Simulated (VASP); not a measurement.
# MoS2 in VASP: single point with HSE06

Aim: the single point of MoS2 with HSE06.

Everything below comes from runs of VASP 6.6.1. Logs are shortened: lines on timing, memory, paths and dates and some standing lists are left out, and cuts for length are marked.

**1. The cell of the first run**

The cell holds a slab with vacuum, 6 atoms: a = 3.172 Å, b = 3.172 Å, c = 43.380 Å, α = 90.00°, β = 90.00°, γ = 120.00°.

**2. Single point, HSE06**

File POSCAR:

```
MoS2
1.0
    3.1724071981      0.0000000000      0.0000000000
   -1.5862035991      2.7473852247      0.0000000000
    0.0000000000      0.0000000000     43.3800358432
Mo S
2 4
Direct
    0.3333333333      0.6666666667      0.2508844385
    0.6666666667      0.3333333333      0.3945737650
    0.6666666667      0.3333333333      0.2867569970
    0.6666666667      0.3333333333      0.2150308747
    0.3333333333      0.6666666667      0.4304273288
    0.3333333333      0.6666666667      0.3587012064
```

File INCAR.step1:

```
SYSTEM = MoS2
ALGO = Normal
DIPOL = 0.5 0.5 0.323
EDIFF = 1E-5
ENCUT = 520
GGA = PE
IDIPOL = 3
ISIF = 2
ISMEAR = 0
LASPH = .TRUE.
LCHARG = .FALSE.
LDIPOL = .TRUE.
LREAL = .FALSE.
LUSENCCL = .FALSE.
LWAVE = .TRUE.
NBANDS = 35
NELM = 100
PREC = Accurate
SIGMA = 0.01
```

File INCAR.step2:

```
SYSTEM = MoS2
ALGO = Normal
DIPOL = 0.5 0.5 0.323
EDIFF = 1E-6
ENCUT = 520
GGA = PE
HFSCREEN = 0.2079
IDIPOL = 3
ISIF = 2
ISMEAR = 0
ISTART = 1
LASPH = .TRUE.
LCHARG = .FALSE.
LDIPOL = .TRUE.
LHFCALC = .TRUE.
LREAL = .FALSE.
LUSENCCL = .FALSE.
LWAVE = .FALSE.
NBANDS = 35
NELM = 100
PREC = Accurate
PRECFOCK = Fast
SIGMA = 0.01
```

File KPOINTS:

```
k-points
0
G
  6 6 1
  0 0 0
```

Potentials or basis: VASP PAW PBE potentials, release 64 (Mo_sv, S).

Started as:

```sh
$ cat potpaw_PBE.64/Mo_sv/POTCAR potpaw_PBE.64/S/POTCAR > POTCAR
$ cp INCAR.step1 INCAR
$ mpirun -np 1 vasp_std > vasp.out
$ cp INCAR.step2 INCAR
$ mpirun -np 1 vasp_std > vasp.out
```

OUTCAR:

```text
SYSTEM = MoS2
   EDIFF = 1E-6
   ENCUT = 520
   GGA = PE
   HFSCREEN = 0.2079
   ISIF = 2
   ISMEAR = 0
   ISTART = 1
   LASPH = .TRUE.
   LHFCALC = .TRUE.
   LREAL = .FALSE.
   NELM = 100
   PREC = Accurate
   PRECFOCK = Fast

 ion  position               nearest neighbor table
   1  0.333  0.667  0.251-   4 2.40   4 2.40   4 2.40   3 2.40   3 2.40   3 2.40
   2  0.667  0.333  0.395-   5 2.40   5 2.40   5 2.40   6 2.40   6 2.40   6 2.40
   3  0.667  0.333  0.287-   1 2.40   1 2.40   1 2.40
   4  0.667  0.333  0.215-   1 2.40   1 2.40   1 2.40
   5  0.333  0.667  0.430-   2 2.40   2 2.40   2 2.40
   6  0.333  0.667  0.359-   2 2.40   2 2.40   2 2.40

  LATTYP: Found a hexagonal cell.
 ALAT       =     3.1724071981
 C/A-ratio  =    13.6741701599

  Lattice vectors:

 A1 = (   3.1724071981,   0.0000000000,   0.0000000000)
 A2 = (  -1.5862035991,   2.7473852247,   0.0000000000)
 A3 = (   0.0000000000,   0.0000000000,  43.3800358432)

Analysis of symmetry for initial positions (statically):
=====================================================================
 Subroutine PRICEL returns:
 Original cell was already a primitive cell.

 Routine SETGRP: Setting up the symmetry group for a
 hexagonal supercell.

 Subroutine GETGRP returns: Found 12 space group operations
 (whereof  6 operations were pure point group operations)
 out of a pool of 24 trial point group operations.

The static configuration has the point symmetry C_3v.
 The point group associated with its full space group is D_3d.

Analysis of symmetry for dynamics (positions and initial velocities):
=====================================================================
 Subroutine PRICEL returns:
 Original cell was already a primitive cell.

 Routine SETGRP: Setting up the symmetry group for a
 hexagonal supercell.

 Subroutine GETGRP returns: Found 12 space group operations
 (whereof  6 operations were pure point group operations)
 out of a pool of 24 trial point group operations.

The dynamic configuration has the point symmetry C_3v.
 The point group associated with its full space group is D_3d.

 Subroutine INISYM returns: Found 12 space group operations
 (whereof  6 operations are pure point group operations),
 and found     1 'primitive' translations

----------------------------------------------------------------------------------------

                                     Primitive cell

  volume of cell :     378.0928

  direct lattice vectors                    reciprocal lattice vectors
     3.172407198  0.000000000  0.000000000     0.315218047  0.181991224 -0.000000000
    -1.586203599  2.747385225  0.000000000     0.000000000  0.363982448  0.000000000
     0.000000000  0.000000000 43.380035843     0.000000000 -0.000000000  0.023052079

  length of vectors
     3.172407198  3.172407198 43.380035843     0.363982448  0.363982448  0.023052079

  position of ions in fractional coordinates (direct lattice)
     0.333333333  0.666666667  0.250884439
     0.666666667  0.333333333  0.394573765
     0.666666667  0.333333333  0.286756997
     0.666666667  0.333333333  0.215030875
     0.333333333  0.666666667  0.430427329
     0.333333333  0.666666667  0.358701206

  ion indices of the primitive-cell ions
   primitive index   ion index
                 1           1
                 2           2
                 3           3
                 4           4
                 5           5
                 6           6

----------------------------------------------------------------------------------------

 KPOINTS: k-points

Automatic generation of k-mesh.
 Grid dimensions read from file:
 generate k-points for:    6    6    1

 Generating k-lattice:

  Cartesian coordinates                     Fractional coordinates (reciprocal lattice)
     0.052536341  0.030331871 -0.000000000     0.166666667 -0.000000000  0.000000000
     0.000000000  0.060663741  0.000000000     0.000000000  0.166666667  0.000000000
     0.000000000 -0.000000000  0.023052079     0.000000000  0.000000000  1.000000000

  Length of vectors
     0.060663741  0.060663741  0.023052079

  Shift w.r.t. Gamma in fractional coordinates (k-lattice)
     0.000000000  0.000000000  0.000000000

 Subroutine IBZKPT returns following result:
 ===========================================

 Found      7 irreducible k-points:

 Following reciprocal coordinates:
            Coordinates               Weight
  0.000000  0.000000  0.000000      1.000000
  0.166667  0.000000  0.000000      6.000000
  0.333333  0.000000  0.000000      6.000000
  0.500000  0.000000  0.000000      3.000000
  0.166667  0.166667  0.000000      6.000000
  0.333333  0.166667  0.000000     12.000000
  0.333333  0.333333  0.000000      2.000000
   k-points           NKPTS =      7   k-points in BZ     NKDIM =     36   number of bands    NBANDS=     35
   number of dos      NEDOS =    301   number of ions     NIONS =      6
   total plane-waves  NPLWV = 186624
   dimension x,y,z NGX =    24 NGY =   24 NGZ =  324
   dimension x,y,z NGXF=    48 NGYF=   48 NGZF=  648
   ions per type =               2   4
   NGX,Y,Z   is equivalent  to a cutoff of  12.58, 12.58, 12.42 a.u.
   NGXF,Y,Z  is equivalent  to a cutoff of  25.15, 25.15, 24.83 a.u.
 SYSTEM =  MoS2
   PREC   = accura    normal or accurate (medium, high low for compatibility)
   ISTART =      1    job   : 0-new  1-cont  2-samecut
   ICHARG =      0    charge: 1-file 2-atom 10-const
   ISPIN  =      1    spin polarized calculation?
   LNONCOLLINEAR =      F non collinear calculations
   LSORBIT =      F    spin-orbit coupling
   LASPH  =      T    aspherical Exc in radial PAW
   ENCUT  =  520.0 eV  38.22 Ry    6.18 a.u.   5.90  5.90 80.66*2*pi/ulx,y,z
   NELM   =    100;   NELMIN=  2; NELMDL=  0     # of ELM steps
   EDIFF  = 0.1E-05   stopping-criterion for ELM
   LREAL  =      F    real-space projection
   EDIFFG = 0.1E-04   stopping-criterion for IOM
   NSW    =      0    number of steps for IOM
   IBRION =     -1    ionic relax: 0-MD 1-quasi-New 2-CG
   NFREE  =      0    steps in history (QN), initial steepest desc. (CG)
   ISIF   =      2    stress and relaxation
   ISYM   =      3    0-nonsym 1-usesym 2-fastsym
   POTIM  = 0.5000    time-step for ionic-motion
   TEBEG  =    0.0;   TEEND  =   0.0 temperature during run
   PSTRESS=    0.0 pullay stress
   NELECT =      52.0000    total number of electrons
   NUPDOWN=      -1.0000    fix difference up-down
   EMIN   =  10.00;   EMAX   =-10.00  energy-range for DOS
   EFERMI =   0.00;   METHOD = LEGACY
   ISMEAR =     0;   SIGMA  =   0.01  broadening in eV -4-tet -1-fermi 0-gaus
   EFERMI_NEDOS =   21; number of points for ismear=-14 and -15
   IALGO  =     38    algorithm
   IMIX   =      1    mixing-type and parameters
     AMIX     =   0.40;   BMIX     =  1.00
     AMIX_MAG =   1.60;   BMIX_MAG =  1.00
  volume/ion in A,a.u.               =      63.02       425.25
  Fermi-wavevector in a.u.,A,eV,Ry     =   0.845038  1.596891  9.715785  0.714090
  Thomas-Fermi vector in A             =   1.960163
   LORBIT       =      0    0 simple, 1 ext, 2 COOP (PROOUT), +10 PAW based schemes
   GGA     = PE    functional components
   LHFCALC =     T    Hartree Fock is set to
   PRECFOCK=fast      Normal, Fast or Accurate (Low or Medium for compatibility)
   ENCUT4O =  -1.0   cutoff for four orbital integrals eV
   NKREDX  =     1    reduce k-point grid by
   NKREDY  =     1    reduce k-point grid by
   NKREDZ  =     1    reduce k-point grid by
   AEXX    =    0.2500 exact exchange contribution
   HFSCREEN=    0.2079 screening length (either q_TF or 0.3 A-1)
   HFSCREENC=   0.2079 screening length for correlation (either q_TF or 0.3 A-1)
   ENCUTFOCK=  -1.0 apply spherical cutoff to Coloumb kernel
   IVDW    =     0    specifies the selected vdW correction
   LEPSILON=     F    determine dielectric tensor
   LRPA    =     F    only Hartree local field effects (RPA)
 non-spin polarized calculation
 Gauss-broadening in eV      SIGMA  =   0.01
  energy-cutoff  :      520.00
  volume of cell :      378.09
 maximum number of plane-waves:     10209
 NGX is ok and might be reduce to    24
  NGX = 14; NGY = 14; NGZ =192

 number of electron      51.9999997 magnetization

 dipolmoment           0.000000      0.000000      0.000015 electrons x Angstroem

 Free energy of the ion-electron system (eV)
  ---------------------------------------------------
  ext. energy  EPLUGINS =         0.00000000
  ---------------------------------------------------
  free energy    TOTEN  =       -52.31357939 eV

  energy without entropy =      -52.31357939  energy(sigma->0) =      -52.31357939

 E-fermi :  -2.2076     XC(G=0):  -2.7196

 val. band max:       -2.2910353466   @ k =   0.0000   0.0000   0.0000
 cond. band min:      -0.5428701596   @ k =   0.3333   0.3333   0.0000
 fundamental gap:      1.7481651870
 Fermi energy:        -2.2076199378

 k-point     1 :       0.0000    0.0000    0.0000
  band No.  band energies     occupation
      1     -67.5841      2.00000
      2     -67.5840      2.00000
      3     -40.3149      2.00000
      4     -40.3148      2.00000
      5     -40.0593      2.00000
      6     -40.0593      2.00000
[... 27 lines left out ...]
     34       1.1163      0.00000
     35       3.3859      0.00000

 k-point     2 :       0.1667    0.0000    0.0000
  band No.  band energies     occupation
      1     -67.5724      2.00000
      2     -67.5723      2.00000
      3     -40.2917      2.00000
      4     -40.2915      2.00000
      5     -40.1788      2.00000
      6     -40.1787      2.00000
[... 27 lines left out ...]
     34       1.5268      0.00000
     35       3.9637      0.00000
[... 150 lines left out ...]
     34       2.9351      0.00000
     35       5.2066      0.00000

 k-point     7 :       0.3333    0.3333    0.0000
  band No.  band energies     occupation
      1     -67.5312      2.00000
      2     -67.5311      2.00000
      3     -40.4012      2.00000
      4     -40.4011      2.00000
      5     -40.3656      2.00000
      6     -40.3655      2.00000
[... 27 lines left out ...]
     34       3.2349      0.00000
     35       5.0316      0.00000

------------------------ aborting loop because EDIFF is reached ----------------------------------------

 vacuum level on the upper side and lower side of the slab       (xc-potential included)         0.002         0.002

  FORCE on cell =-STRESS in cart. coord.  units (eV):
  Direction    XX          YY          ZZ          XY          YZ          ZX
  --------------------------------------------------------------------------------------
  -------------------------------------------------------------------------------------
  Total       -2.0673186     -2.0673186     -1.7372966      0.0000000      0.0000000     -0.0000000
  in kB       -8.7603127     -8.7603127     -7.3618362      0.0000000      0.0000000     -0.0000000
  external PRESSURE =      -8.2941539 kB  Pullay stress =       0.0000000 kB

 VOLUME and BASIS-vectors are now :
 -----------------------------------------------------------------------------
  energy-cutoff  :      520.00
  volume of cell :      378.09
      direct lattice vectors                 reciprocal lattice vectors
     3.172407198  0.000000000  0.000000000     0.315218047  0.181991224 -0.000000000
    -1.586203599  2.747385225  0.000000000     0.000000000  0.363982448  0.000000000
     0.000000000  0.000000000 43.380035843     0.000000000 -0.000000000  0.023052079

 POSITION                                       TOTAL-FORCE (eV/Angst)
 -----------------------------------------------------------------------------------
     -0.00000      1.83159     10.88338         0.000000     -0.000000     -0.018134
      1.58620      0.91580     17.11662        -0.000000      0.000000      0.018134
      1.58620      0.91580     12.43953         0.000000     -0.000000     -0.430903
      1.58620      0.91580      9.32805        -0.000000     -0.000000      0.334334
     -0.00000      1.83159     18.67195         0.000000     -0.000000     -0.334334
     -0.00000      1.83159     15.56047        -0.000000      0.000000      0.430903
 -----------------------------------------------------------------------------------
    total drift:                               -0.000000      0.000000      0.000304

  FREE ENERGIE OF THE ION-ELECTRON SYSTEM (eV)
  ---------------------------------------------------
  free  energy   TOTEN  =       -52.3135793925 eV

  energy  without entropy=      -52.3135793925  energy(sigma->0) =      -52.31357939

 vacuum level on the upper side and lower side of the slab         3.606         3.606
```

Run time: 26 min. Hardware: 1 × NVIDIA H100 80GB with 1 thread of AMD EPYC 7R13 (Zen 3), shared host; peak memory 1.4 GiB.

Results:

```
Free energy            : -52.3136 eV
Largest force          : 0.431 eV/Å
Band gap on the k mesh : 1.75 eV (least direct gap 2.13 eV)
```

Forces on the atoms (eV/Å):
```
Mo   0.000  0.000 -0.018
Mo   0.000  0.000  0.018
S    0.000  0.000 -0.431
S    0.000  0.000  0.334
S    0.000  0.000 -0.334
S    0.000  0.000  0.431
```

Caveat: the PAW data sets were made with another functional, which shifts forces and pressure a little.
